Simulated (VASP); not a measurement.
# TiTe2 (P-3m1) in VASP: single point with LDA

Aim: the single point of TiTe2 with LDA.

Everything below comes from runs of VASP 6.6.1. Logs are shortened: lines on timing, memory, paths and dates and some standing lists are left out, and cuts for length are marked.

### 1 The cell of the first run

The structure is trigonal, space group P-3m1 (No. 164). Conventional cell: a = 3.790 Å, b = 3.790 Å, c = 6.556 Å, α = 90.00°, β = 90.00°, γ = 120.00°. Ti (site symmetry -3m) has 6 Te at 2.77 Å within 3.6 Å. Within 3.6 Å of Te (site symmetry 3m) lie 3 Ti at 2.77 Å.

### 2 Single point, LDA

INCAR

```
ALGO = Normal
EDIFF = 1E-6
ENCUT = 500
GGA = CA
GGA_COMPAT = False
ISIF = 2
ISMEAR = -1
LASPH = True
LCHARG = False
LREAL = False
LWAVE = False
NBANDS = 19
NELM = 120
PREC = Accurate
SIGMA = 0.02
```

KPOINTS

```
k-points
0
Gamma
  6 6 4
```

POSCAR

```
TiTe2
1.0
    3.7903815437      0.0000000000      0.0000000000
   -1.8951907719      3.2825667069      0.0000000000
    0.0000000000      0.0000000000      6.5558879831
Ti Te
1 2
Direct
    0.0000000000      0.0000000000      0.0000000000
    0.6666666667      0.3333333333      0.2577957668
    0.3333333333      0.6666666667      0.7422042332
```

Potentials or basis: VASP PAW LDA potentials, release 64 (Ti_sv, Te).

Launch:

```sh
> cat potpaw_LDA.64/Ti_sv/POTCAR potpaw_LDA.64/Te/POTCAR > POTCAR
> mpirun -np 1 vasp_std > vasp.out
```

OUTCAR:

```text
EDIFF = 1E-6
   ENCUT = 500
   GGA = CA
   ISIF = 2
   ISMEAR = -1
   LASPH = True
   LREAL = False
   NELM = 120
   PREC = Accurate

 ion  position               nearest neighbor table
   1  0.000  0.000  0.000-   2 2.77   3 2.77   2 2.77   3 2.77   2 2.77   3 2.77
   2  0.667  0.333  0.258-   1 2.77   1 2.77   1 2.77
   3  0.333  0.667  0.742-   1 2.77   1 2.77   1 2.77

  LATTYP: Found a hexagonal cell.
 ALAT       =     3.7903815437
 C/A-ratio  =     1.7296116255

  Lattice vectors:

 A1 = (   3.7903815437,   0.0000000000,   0.0000000000)
 A2 = (  -1.8951907719,   3.2825667069,   0.0000000000)
 A3 = (   0.0000000000,   0.0000000000,   6.5558879831)

Analysis of symmetry for initial positions (statically):
=====================================================================
 Subroutine PRICEL returns:
 Original cell was already a primitive cell.

 Routine SETGRP: Setting up the symmetry group for a
 hexagonal supercell.

 Subroutine GETGRP returns: Found 12 space group operations
 (whereof 12 operations were pure point group operations)
 out of a pool of 24 trial point group operations.

The static configuration has the point symmetry D_3d.

Analysis of symmetry for dynamics (positions and initial velocities):
=====================================================================
 Subroutine PRICEL returns:
 Original cell was already a primitive cell.

 Routine SETGRP: Setting up the symmetry group for a
 hexagonal supercell.

 Subroutine GETGRP returns: Found 12 space group operations
 (whereof 12 operations were pure point group operations)
 out of a pool of 24 trial point group operations.

The dynamic configuration has the point symmetry D_3d.

 Subroutine INISYM returns: Found 12 space group operations
 (whereof 12 operations are pure point group operations),
 and found     1 'primitive' translations

----------------------------------------------------------------------------------------

                                     Primitive cell

  volume of cell :      81.5695

  direct lattice vectors                    reciprocal lattice vectors
     3.790381544  0.000000000  0.000000000     0.263825683  0.152319829  0.000000000
    -1.895190772  3.282566707  0.000000000     0.000000000  0.304639658  0.000000000
[... 80 lines left out ...]
   ISPIN  =      1    spin polarized calculation?
   LNONCOLLINEAR =      F non collinear calculations
   LSORBIT =      F    spin-orbit coupling
   LASPH  =      T    aspherical Exc in radial PAW
   ENCUT  =  500.0 eV  36.75 Ry    6.06 a.u.   6.91  6.91 11.95*2*pi/ulx,y,z
   NELM   =    120;   NELMIN=  2; NELMDL= -5     # of ELM steps
   EDIFF  = 0.1E-05   stopping-criterion for ELM
   LREAL  =      F    real-space projection
   EDIFFG = 0.1E-04   stopping-criterion for IOM
   NSW    =      0    number of steps for IOM
   IBRION =     -1    ionic relax: 0-MD 1-quasi-New 2-CG
   NFREE  =      0    steps in history (QN), initial steepest desc. (CG)
   ISIF   =      2    stress and relaxation
   ISYM   =      2    0-nonsym 1-usesym 2-fastsym
   POTIM  = 0.5000    time-step for ionic-motion
   TEBEG  =    0.0;   TEEND  =   0.0 temperature during run
   PSTRESS=    0.0 pullay stress
   NELECT =      24.0000    total number of electrons
   NUPDOWN=      -1.0000    fix difference up-down
   EMIN   =  10.00;   EMAX   =-10.00  energy-range for DOS
   EFERMI =   0.00;   METHOD = LEGACY
   ISMEAR =    -1;   SIGMA  =   0.02  broadening in eV -4-tet -1-fermi 0-gaus
   EFERMI_NEDOS =   21; number of points for ismear=-14 and -15
   IALGO  =     38    algorithm
   IMIX   =      4    mixing-type and parameters
     AMIX     =   0.40;   BMIX     =  1.00
     AMIX_MAG =   1.60;   BMIX_MAG =  1.00
  volume/ion in A,a.u.               =      27.19       183.49
  Fermi-wavevector in a.u.,A,eV,Ry     =   1.088853  2.057634 16.131078  1.185601
  Thomas-Fermi vector in A             =   2.225044
   LORBIT       =      0    0 simple, 1 ext, 2 COOP (PROOUT), +10 PAW based schemes
   GGA     = CA    functional components
   LHFCALC =     F    Hartree Fock is set to
   AEXX    =    0.0000 exact exchange contribution
   IVDW    =     0    specifies the selected vdW correction
   LEPSILON=     F    determine dielectric tensor
   LRPA    =     F    only Hartree local field effects (RPA)
 non-spin polarized calculation
  energy-cutoff  :      500.00
  volume of cell :       81.57
 maximum number of plane-waves:      2094
   NGX = 13   NGY = 13   NGZ = 23

 number of electron      24.0000001 magnetization

 Free energy of the ion-electron system (eV)
  ---------------------------------------------------
  ext. energy  EPLUGINS =         0.00000000
  ---------------------------------------------------
  free energy    TOTEN  =       -18.25525290 eV

  energy without entropy =      -18.25333808  energy(sigma->0) =      -18.25429549

 E-fermi :   6.4268     XC(G=0): -10.0055

 val. band max:        6.3980592595   @ k =   0.5000   0.0000   0.2500
 cond. band min:       6.4636942664   @ k =   0.3333   0.0000   0.5000
 fundamental gap:      0.0656350069
 Fermi energy:         6.4268041690

 k-point     1 :       0.0000    0.0000    0.0000
  band No.  band energies     occupation
      1     -50.3125      2.00000
      2     -26.9534      2.00000
      3     -26.9534      2.00000
      4     -26.9258      2.00000
      5      -5.8997      2.00000
      6      -4.4659      2.00000
[... 505 lines left out ...]
      6      -3.9269      2.00000
[... 11 lines left out ...]
     18      12.1105      0.00000
     19      12.1105      0.00000

------------------------ aborting loop because EDIFF is reached ----------------------------------------

  FORCE on cell =-STRESS in cart. coord.  units (eV):
  Direction    XX          YY          ZZ          XY          YZ          ZX
  --------------------------------------------------------------------------------------
  -------------------------------------------------------------------------------------
  Total       -2.0971532     -2.0971532     -1.9011205      0.0000000      0.0000000      0.0000000
  in kB      -41.1919852    -41.1919852    -37.3415388      0.0000000      0.0000000      0.0000000
  external PRESSURE =     -39.9085031 kB  Pullay stress =       0.0000000 kB

 VOLUME and BASIS-vectors are now :
 -----------------------------------------------------------------------------
  energy-cutoff  :      500.00
  volume of cell :       81.57
      direct lattice vectors                 reciprocal lattice vectors
     3.790381544  0.000000000  0.000000000     0.263825683  0.152319829  0.000000000
    -1.895190772  3.282566707  0.000000000     0.000000000  0.304639658  0.000000000
     0.000000000  0.000000000  6.555887983     0.000000000  0.000000000  0.152534638

 POSITION                                       TOTAL-FORCE (eV/Angst)
 -----------------------------------------------------------------------------------
      0.00000      0.00000      0.00000        -0.000000      0.000000      0.000000
      1.89519      1.09419      1.69008         0.000000     -0.000000     -0.198734
     -0.00000      2.18838      4.86581        -0.000000      0.000000      0.198734
 -----------------------------------------------------------------------------------
    total drift:                               -0.000000     -0.000000      0.000000

  FREE ENERGIE OF THE ION-ELECTRON SYSTEM (eV)
  ---------------------------------------------------
  free  energy   TOTEN  =       -18.2552529032 eV

  energy  without entropy=      -18.2533380772  energy(sigma->0) =      -18.25429549
```

It took 58 s on 1 thread of Intel Xeon 8481C, shared host; peak memory 0.18 GiB.

Results:

- Free energy: -18.2553 eV
- Pressure: -4.0 GPa
- Largest force: 0.199 eV/Å
- Band gap on the k mesh: zero (bands 12 and 13 overlap by 0.62 eV)

Forces on the atoms (eV/Å):
```
Ti   0.000  0.000  0.000
Te   0.000  0.000 -0.199
Te   0.000  0.000  0.199
```

Caveat: the cell stands under tension; spin-orbit coupling is left out, which moves the levels of the heavy elements.

The gap in the log of VASP goes by the Fermi energy; the results here count the filled bands.